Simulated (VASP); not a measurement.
# GdAl2N3 (P6/mmm) in VASP: relaxation of cell and atoms with PBE

Aim: the relaxation of cell and atoms of GdAl2N3 with PBE.

Program: VASP 6.6.1. These are calculated values, not measurements. Logs are shortened: lines on timing, memory, paths and dates and some standing lists are left out, and cuts for length are marked.

## Step 1: The cell of the first run

Symmetry: P6/mmm, No. 191, hexagonal system. Conventional cell: a = 5.351 Å, b = 5.351 Å, c = 2.677 Å, α = 90.00°, β = 90.00°, γ = 120.00°. Within 3.5 Å of Gd (site symmetry 6/mmm) lie 2 Gd at 2.68 Å and 12 N at 2.99 Å and 6 Al at 3.09 Å. Within 2.7 Å of Al (site symmetry -6m2) lie 6 N at 2.04 Å and 2 Al at 2.68 Å. N (site symmetry mmm) has 4 Al at 2.04 Å and 6 N at 2.68 Å within 2.7 Å.

## Step 2: Relaxation of cell and atoms, PBE, collinear spin, ferromagnetic start

INCAR reads:

```
ALGO = Normal
EDIFF = 1E-6
EDIFFG = -0.04
ENCUT = 600
GGA = PE
IBRION = 2
ISIF = 3
ISMEAR = 0
ISPIN = 2
LASPH = T
LCHARG = F
LMAXMIX = 6
LORBIT = 11
LREAL = F
LWAVE = F
MAGMOM = 7.53 0 0 0 0 0
NELM = 150
NSW = 90
PREC = Accurate
SIGMA = 0.1
```

KPOINTS reads:

```
k-points
0
Gamma
  6 6 6
```

POSCAR reads:

```
GdAl2N3
1.0
    5.3510962170      0.0000000000      0.0000000000
   -2.6755481085      4.6341852620      0.0000000000
    0.0000000000      0.0000000000      2.6765234640
Gd Al N
1 2 3
Direct
    0.0000000000      0.0000000000      0.0000000000
    0.6666666667      0.3333333333      0.0000000000
    0.3333333333      0.6666666667      0.0000000000
    0.5000000000      0.5000000000      0.5000000000
    0.5000000000      0.0000000000      0.5000000000
    0.0000000000      0.5000000000      0.5000000000
```

Potentials or basis: VASP PAW PBE potentials, release 64 (Gd, Al, N).

Run with:

```
$ cat potpaw_PBE.64/Gd/POTCAR potpaw_PBE.64/Al/POTCAR potpaw_PBE.64/N/POTCAR > POTCAR
$ mpirun -np 1 vasp_std > vasp.out
```

OUTCAR:

```text
EDIFF = 1E-6
   EDIFFG = -0.04
   ENCUT = 600
   GGA = PE
   IBRION = 2
   ISIF = 3
   ISMEAR = 0
   ISPIN = 2
   LASPH = T
   LORBIT = 11
   LREAL = F
   NELM = 150
   NSW = 90
   PREC = Accurate

 ion  position               nearest neighbor table
   1  0.000  0.000  0.000-   2 3.09   3 3.09   3 3.09   2 3.09   2 3.09   3 3.09
   2  0.667  0.333  0.000-   5 2.04   5 2.04   6 2.04   6 2.04   4 2.04   4 2.04   3 3.09   1 3.09
                             3 3.09   1 3.09   1 3.09   3 3.09
   3  0.333  0.667  0.000-   5 2.04   5 2.04   6 2.04   6 2.04   4 2.04   4 2.04   2 3.09   1 3.09
                             2 3.09   1 3.09   1 3.09   2 3.09
   4  0.500  0.500  0.500-   2 2.04   3 2.04   2 2.04   3 2.04
   5  0.500  0.000  0.500-   2 2.04   3 2.04   2 2.04   3 2.04
   6  0.000  0.500  0.500-   2 2.04   3 2.04   2 2.04   3 2.04

  LATTYP: Found a hexagonal cell.
 ALAT       =     5.3510962170
 C/A-ratio  =     0.5001822721

  Lattice vectors:

 A1 = (   5.3510962170,   0.0000000000,   0.0000000000)
 A2 = (  -2.6755481085,   4.6341852620,   0.0000000000)
 A3 = (   0.0000000000,   0.0000000000,   2.6765234640)

Analysis of symmetry for initial positions (statically):
=====================================================================
 Subroutine PRICEL returns:
 Original cell was already a primitive cell.

 Routine SETGRP: Setting up the symmetry group for a
 hexagonal supercell.

 Subroutine GETGRP returns: Found 24 space group operations
 (whereof 24 operations were pure point group operations)
 out of a pool of 24 trial point group operations.

The static configuration has the point symmetry D_6h.

Analysis of symmetry for dynamics (positions and initial velocities):
=====================================================================
 Subroutine PRICEL returns:
 Original cell was already a primitive cell.

 Routine SETGRP: Setting up the symmetry group for a
 hexagonal supercell.

 Subroutine GETGRP returns: Found 24 space group operations
 (whereof 24 operations were pure point group operations)
 out of a pool of 24 trial point group operations.

The dynamic configuration has the point symmetry D_6h.

Analysis of structural, dynamic, and magnetic symmetry:
=====================================================================
 Subroutine PRICEL returns:
 Original cell was already a primitive cell.

 Routine SETGRP: Setting up the symmetry group for a
 hexagonal supercell.

 Subroutine GETGRP returns: Found 24 space group operations
 (whereof 24 operations were pure point group operations)
 out of a pool of 24 trial point group operations.

The overall configuration has the point symmetry D_6h.

 Subroutine INISYM returns: Found 24 space group operations
 (whereof 24 operations are pure point group operations),
 and found     1 'primitive' translations

----------------------------------------------------------------------------------------

                                     Primitive cell

  volume of cell :      66.3724

  direct lattice vectors                    reciprocal lattice vectors
     5.351096217  0.000000000  0.000000000     0.186877597  0.107893831  0.000000000
    -2.675548109  4.634185262  0.000000000     0.000000000  0.215787661  0.000000000
     0.000000000  0.000000000  2.676523464     0.000000000  0.000000000  0.373618992

  length of vectors
     5.351096217  5.351096217  2.676523464     0.215787661  0.215787661  0.373618992

  position of ions in fractional coordinates (direct lattice)
     0.000000000  0.000000000  0.000000000
     0.666666667  0.333333333  0.000000000
     0.333333333  0.666666667  0.000000000
     0.500000000  0.500000000  0.500000000
     0.500000000  0.000000000  0.500000000
[... 123 lines left out ...]

 number of electron      38.9999997 magnetization       6.6022099

 Free energy of the ion-electron system (eV)
  ---------------------------------------------------
  ext. energy  EPLUGINS =         0.00000000
  ---------------------------------------------------
  free energy    TOTEN  =       -46.24556430 eV

  energy without entropy =      -46.22851478  energy(sigma->0) =      -46.23703954

------------------------ aborting loop because EDIFF is reached ----------------------------------------

  FORCE on cell =-STRESS in cart. coord.  units (eV):
  Direction    XX          YY          ZZ          XY          YZ          ZX
  --------------------------------------------------------------------------------------
  -------------------------------------------------------------------------------------
  Total       -0.9081263     -0.9081263      1.4001797     -0.0000000      0.0000000      0.0000000
  in kB      -21.9214686    -21.9214686     33.7992563     -0.0000000      0.0000000      0.0000000
  external PRESSURE =      -3.3478937 kB  Pullay stress =       0.0000000 kB

 VOLUME and BASIS-vectors are now :
 -----------------------------------------------------------------------------
  energy-cutoff  :      600.00
  volume of cell :       66.37
      direct lattice vectors                 reciprocal lattice vectors
     5.351096217  0.000000000  0.000000000     0.186877597  0.107893831  0.000000000
    -2.675548109  4.634185262  0.000000000     0.000000000  0.215787661  0.000000000
     0.000000000  0.000000000  2.676523464     0.000000000  0.000000000  0.373618992

 POSITION                                       TOTAL-FORCE (eV/Angst)
 -----------------------------------------------------------------------------------
      0.00000      0.00000      0.00000        -0.000000      0.000000      0.000000
      2.67555      1.54473      0.00000         0.000000     -0.000000      0.000000
     -0.00000      3.08946      0.00000        -0.000000      0.000000      0.000000
      1.33777      2.31709      1.33826        -0.000000      0.000000      0.000000
      2.67555      0.00000      1.33826        -0.000000      0.000000      0.000000
     -1.33777      2.31709      1.33826        -0.000000      0.000000      0.000000
 -----------------------------------------------------------------------------------
    total drift:                                0.000000     -0.000000     -0.000000

  FREE ENERGIE OF THE ION-ELECTRON SYSTEM (eV)
  ---------------------------------------------------
  free  energy   TOTEN  =       -46.2455643014 eV

  energy  without entropy=      -46.2285147751  energy(sigma->0) =      -46.23703954

--------------------------------------- Ionic step        2  -------------------------------------------

 number of electron      38.9999996 magnetization       6.7697326

 Free energy of the ion-electron system (eV)
  ---------------------------------------------------
  ext. energy  EPLUGINS =         0.00000000
  ---------------------------------------------------
  free energy    TOTEN  =       -46.25964359 eV

  energy without entropy =      -46.24574684  energy(sigma->0) =      -46.25269521

 E-fermi :   7.5419     XC(G=0): -11.8566

 val. band max:        7.5212249135   @ k =   0.0000   0.0000   0.0000
 cond. band min:       7.5997611841   @ k =   0.5000  -0.0000   0.5000
 fundamental gap:      0.0785362707
 Fermi energy:         7.5419465339

 spin component 1

 k-point     1 :       0.0000    0.0000    0.0000
  band No.  band energies     occupation
      1     -38.1289      1.00000
      2     -15.5751      1.00000
      3     -15.5751      1.00000
      4     -13.7639      1.00000
      5      -8.9974      1.00000
      6      -6.2979      1.00000
[... 709 lines left out ...]
     26       9.5665      0.00000
     27      10.1498      0.00000

 [... further k-points ...]

 spin component 2

 k-point     1 :       0.0000    0.0000    0.0000
  band No.  band energies     occupation
      1     -35.1009      1.00000
      2     -13.4682      1.00000
      3     -13.4682      1.00000
      4     -11.4023      1.00000
      5      -9.0328      1.00000
      6      -6.3632      1.00000
[... 709 lines left out ...]
     26      10.2406      0.00000
     27      10.7031      0.00000

 [... further k-points ...]
[... 5 lines left out ...]
  --------------------------------------------------------------------------------------
  -------------------------------------------------------------------------------------
  Total       -0.1189284     -0.1189284     -0.1683191      0.0000000     -0.0000000      0.0000000
  in kB       -2.8807957     -2.8807957     -4.0771832      0.0000000     -0.0000000      0.0000000
  external PRESSURE =      -3.2795915 kB  Pullay stress =       0.0000000 kB

 VOLUME and BASIS-vectors are now :
 -----------------------------------------------------------------------------
  energy-cutoff  :      600.00
  volume of cell :       66.14
      direct lattice vectors                 reciprocal lattice vectors
     5.312023917  0.000000000  0.000000000     0.188252164  0.108687438  0.000000000
    -2.656011959  4.600347658  0.000000000     0.000000000  0.217374876 -0.000000000
    -0.000000000  0.000000000  2.706655936     0.000000000 -0.000000000  0.369459593

 POSITION                                       TOTAL-FORCE (eV/Angst)
 -----------------------------------------------------------------------------------
      5.31202      0.00000      0.00000        -0.000000      0.000000      0.000000
      2.65601      1.53345      0.00000        -0.000000     -0.000000      0.000000
     -0.00000      3.06690      0.00000         0.000000     -0.000000      0.000000
      1.32801      2.30017      1.35333        -0.000000     -0.000000      0.000000
      2.65601      0.00000      1.35333        -0.000000     -0.000000      0.000000
      3.98402      2.30017      1.35333        -0.000000      0.000000      0.000000
 -----------------------------------------------------------------------------------
    total drift:                                0.000000     -0.000000      0.000000

  FREE ENERGIE OF THE ION-ELECTRON SYSTEM (eV)
  ---------------------------------------------------
  free  energy   TOTEN  =       -46.2596435881 eV

  energy  without entropy=      -46.2457468365  energy(sigma->0) =      -46.25269521

 reached required accuracy - stopping structural energy minimisation

 total charge

# of ion       s       p       d       f       tot
--------------------------------------------------
    1        2.024   5.575   0.650   7.111  15.360
    2        0.320   0.387   0.000   0.000   0.706
    3        0.320   0.387   0.000   0.000   0.706
    4        1.260   2.449   0.000   0.000   3.709
    5        1.260   2.449   0.000   0.000   3.709
    6        1.260   2.449   0.000   0.000   3.709
--------------------------------------------------
tot          6.445  13.694   0.650   7.111  27.900

 magnetization (x)

# of ion       s       p       d       f       tot
--------------------------------------------------
    1       -0.004  -0.076   0.087   6.670   6.678
    2        0.000   0.001   0.000   0.000   0.002
    3        0.000   0.001   0.000   0.000   0.002
    4        0.001  -0.042   0.000   0.000  -0.042
    5        0.001  -0.042   0.000   0.000  -0.042
    6        0.001  -0.042   0.000   0.000  -0.042
--------------------------------------------------
tot         -0.001  -0.200   0.087   6.670   6.556
```

Wall time 10 min (1 thread of AMD EPYC 9R45 (Zen 5), shared host); peak memory 0.32 GiB.

What came out:

| Item | Value |
| --- | --- |
| Free energy | -46.2596 eV |
| Relaxed volume | 11.02 Å³/atom |
| Relaxed cell | a = 5.312 Å, b = 5.312 Å, c = 2.707 Å, α = 90.00°, β = 90.00°, γ = 120.00° |
| Space group after relaxing (to 0.05 Å) | P6/mmm (No. 191) |
| Energy gained by relaxing | 2.3 meV/atom |
| Ionic steps | 2 |
| Pressure after relaxing | -0.3 GPa |
| Net moment | 6.77 μB per cell |
| Site moments | Gd +6.68; Al +0.00; N -0.04 μB |
| Valence electrons inside the program's atomic spheres | Gd 15.36; Al 0.71; N 3.71 |

The path:
```csv
step,energy change (eV),largest force (eV/Å),pressure (GPa),volume (Å³)
1,0.0000,0.0000,-0.33,66.37
2,-0.0141,0.0000,-0.33,66.14
```

Final structure:
```xyz
6
Lattice="5.3120 0.0000 0.0000 -2.6560 4.6003 0.0000 0.0000 0.0000 2.7067" Properties=species:S:1:pos:R:3 pbc="T T T"
Gd    5.3120    0.0000    0.0000
Al    2.6560    1.5334    0.0000
Al    0.0000    3.0669    0.0000
N     1.3280    2.3002    1.3533
N     2.6560    0.0000    1.3533
N     3.9840    2.3002    1.3533
```

Caveat: the k points lie up to 0.39 Å⁻¹ apart in the final cell; spin-orbit coupling is left out, which moves the levels of the heavy elements; a cell with one magnetic atom can't hold antiferromagnetic order, which such compounds often take; without U or exact exchange the f levels are misplaced, which can close gaps and shift moments and volumes. The state reached can hang on the start; a lower one may exist.
